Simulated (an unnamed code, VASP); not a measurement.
One calculation of Pt, two programs

The input POSCAR:

```
Pt
1.0
   -1.5930286872      1.5930286872      1.5694863913
    1.5930286872     -1.5930286872      1.5694863913
    1.5930286872      1.5930286872     -1.5694863913
Pt
1
Direct
    0.0000000000      0.0000000000      0.0000000000
```

Contents of INCAR.step1:

```
ALGO     = Normal         # electronic algorithm
EDIFF    = 1E-4           # SCF threshold, eV
ENCUT    = 520            # plane-wave cutoff, eV
GGA      = PE             # functional
ISMEAR   = 0              # smearing method
LASPH    = T              # aspherical terms in the spheres
LCHARG   = F              # write CHGCAR
LREAL    = F              # projectors in reciprocal space
LWAVE    = T              # write WAVECAR
NBANDS   = 11             # bands
NELM     = 100            # most SCF steps
PREC     = Accurate       # precision mode
SIGMA    = 0.15           # smearing width, eV
```

The input INCAR.step2:

```
ALGO     = Normal         # electronic algorithm
EDIFF    = 1E-6           # SCF threshold, eV
ENCUT    = 520            # plane-wave cutoff, eV
ISIF     = 2              # what is computed and relaxed
ISMEAR   = 0              # smearing method
ISTART   = 1            
LASPH    = T              # aspherical terms in the spheres
LCHARG   = F              # write CHGCAR
LMIXTAU  = T            
LREAL    = F              # projectors in reciprocal space
LWAVE    = F              # write WAVECAR
METAGGA  = R2SCAN         # meta-GGA
NBANDS   = 11             # bands
NELM     = 100            # most SCF steps
PREC     = Accurate       # precision mode
SIGMA    = 0.15           # smearing width, eV
```

File KPOINTS:

```
k-points
0
Gamma
  26 26 26
```

Input for the unnamed code:

```yaml
crystal:
  lattice:
    - [-1.5930286872, 1.5930286872, 1.5694863913]
    - [1.5930286872, -1.5930286872, 1.5694863913]
    - [1.5930286872, 1.5930286872, -1.5694863913]
  atoms:
    - { symbol: Pt, position: [0.0, 0.0, 0.0] }
basis:
  ecutwfc: 500
kpoints:
  mp_grid: { grid: [26, 26, 26] }
hamiltonian:
  xc: r2scan
scf:
  occupations: { method: gaussian, width: 0.15 }
output:
  forces: true
  stress: true
  eigenvalues: true
```

Change from the starting cell: strain +0.015 along x and y, +0.000 along z, atoms carried along.

Alike in both runs: task single point; functional r2SCAN; k mesh 26 × 26 × 26; occupations gaussian, width 0.15 eV; no spin polarisation.

|  | VASP | unnamed code |
| --- | --- | --- |
| version | VASP 6.6.1 | unnamed code |
| potentials or method | VASP PAW PBE potentials, release 64 (Pt) | scalar-relativistic, plane waves, PAW |
| plane-wave cutoff (eV) | 520 | 500 |
| valence electrons in the cell | 10 | 18 |

```csv
,VASP,unnamed code,unnamed code less VASP
gap on the k mesh at the Fermi level (eV),none,none,-
pressure (GPa),-6.5,-7.0,-0.53
"traceless stress, the component that is largest in VASP (GPa)",-0.85,-0.84,+0.007
```

VASP's potentials were made for PBE, not for r2SCAN. A gap of «none» marks a metal or a gap that the smearing closes. VASP's potentials hold 10 valence electrons a cell and the unnamed code's 18, so a difference there can come from the potentials and not from the codes.

Neither program's run includes spin-orbit coupling.

Cost of the runs:

- unnamed code: 19 s of wall time on 2 threads of an Arm Neoverse V1, started by `dft run input.yaml --threads 2 --pin off --max-ram 5120MiB --backend cpu --events-out ev --progress --plain --runs-dir out`.

Each run was timed once on a host shared with other jobs, which can slow it. A time includes anything else that the run computed. The unnamed code was a development build. These times show the scale of the cost.
